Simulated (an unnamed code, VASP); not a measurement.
One calculation of CuI, two programs

```xyz
2
Lattice="3.0117 3.0117 0.0000 -3.0117 3.0117 0.0000 0.0000 3.0117 3.0117" Properties=species:S:1:pos:R:3 pbc="T T T"
Cu    1.5058    4.5175    1.5058
I     0.0000    0.0000    0.0000
```

Alike in both runs: functional r2SCAN; k mesh 10 × 10 × 10; occupations fermi-dirac, width 0.1 eV; no spin polarisation.

The unnamed code relaxed the structure, and its values are those at the end. VASP's run is a single point on that final structure, the one shown.

|  | VASP | unnamed code |
| --- | --- | --- |
| version | VASP 6.6.1 | unnamed code |
| potentials or method | VASP PAW PBE potentials, release 64 (Cu, I) | PAW with the unnamed code's default frozen-core files, scalar-relativistic |
| plane-wave cutoff (eV) | 520 | 500 |
| valence electrons in the cell | 18 | 36 |

|  | VASP | unnamed code | unnamed code less VASP |
| --- | --- | --- | --- |
| pressure (GPa) | -0.1 | 0.0 | +0.04 |

VASP's potentials were made for PBE, not for r2SCAN. The functional is the same, so the differences come from potentials, cutoffs and numerics. VASP's potentials hold 18 valence electrons a cell and the unnamed code's 36, so a difference there can come from the potentials and not from the codes.

Spin-orbit coupling is off throughout.

How long it took:

|  | unnamed code | VASP |
| --- | --- | --- |
| wall time | 39 s | not given |
| run on | 1 thread | 1 core |
| processor | Arm Neoverse V2 | Intel Xeon 6975P-C (Granite Rapids) |
| launch command | `dft run input.yaml --threads 1 --pin off --max-ram 3072MiB --backend cpu --events-out ev --progress --plain --runs-dir out` | `mpirun -np 1 vasp_std > vasp.out` |

Each run was timed once on a host shared with other jobs, which can slow it. The unnamed code's time covers its whole relaxation, of 3 steps. The unnamed code was a development build.
